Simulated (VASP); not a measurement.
A run of VASP 6.6.1 is set up as follows.

Contents of INCAR:

```
ALGO = Normal
EDIFF = 1E-7
EDIFFG = -0.004
ENCUT = 500
GGA = PS
GGA_COMPAT = False
IBRION = 2
ISIF = 3
ISMEAR = 0
IVDW = 12
LASPH = True
LCHARG = False
LREAL = False
LWAVE = False
NELM = 120
NELMIN = 4
NSW = 70
PREC = Accurate
PSTRESS = 480.0
SIGMA = 0.1
```

The input KPOINTS:

```
k-points
0
Gamma
  24 24 24
```

The input POSCAR:

```
P
1.0
   -1.3673089489      1.3673089489      1.3673089489
    1.3673089489     -1.3673089489      1.3673089489
    1.3673089489      1.3673089489     -1.3673089489
P
1
Direct
    0.0000000000      0.0000000000      0.0000000000
```

Potentials or basis: VASP PAW PBE potentials, release 64 (P).

Command:

```sh
$ cat potpaw_PBE.64/P/POTCAR > POTCAR
$ mpirun -np 1 vasp_std > vasp.out
```

Q: What does it give for the band gap on the k mesh?

A: Zero (an odd number of electrons rules out a gap without spin polarisation).

Q: Predict the dispersion energy per atom.

A: -0.560 eV.

Q: What does it give for the space group after relaxing (to 0.1 Å)?

A: Im-3m (No. 229).

Step by step:
| step | energy change (eV) | largest force (eV/Å) | pressure (GPa) | volume (Å³) |
| --- | --- | --- | --- | --- |
| 1 | 0.0000 | 0.0000 | 48.11 | 10.22 |
| 2 | -0.0031 | 0.0000 | 47.81 | 10.24 |
| 3 | -0.0010 | 0.0000 | 48.01 | 10.23 |

Caveat: the cell is relaxed towards a set pressure, so the run minimises the enthalpy, not the energy; the PAW data sets were made with another functional, which shifts forces and pressure a little; an odd number of electrons without spin polarisation forces a metal; a magnetic or distorted state may lie lower.

Cost: the PBEsol+D3(BJ) cell relaxation behind this took 29 s (wall time) on one MPI rank of Intel Xeon 8481C. The host was shared, so the time is rough.
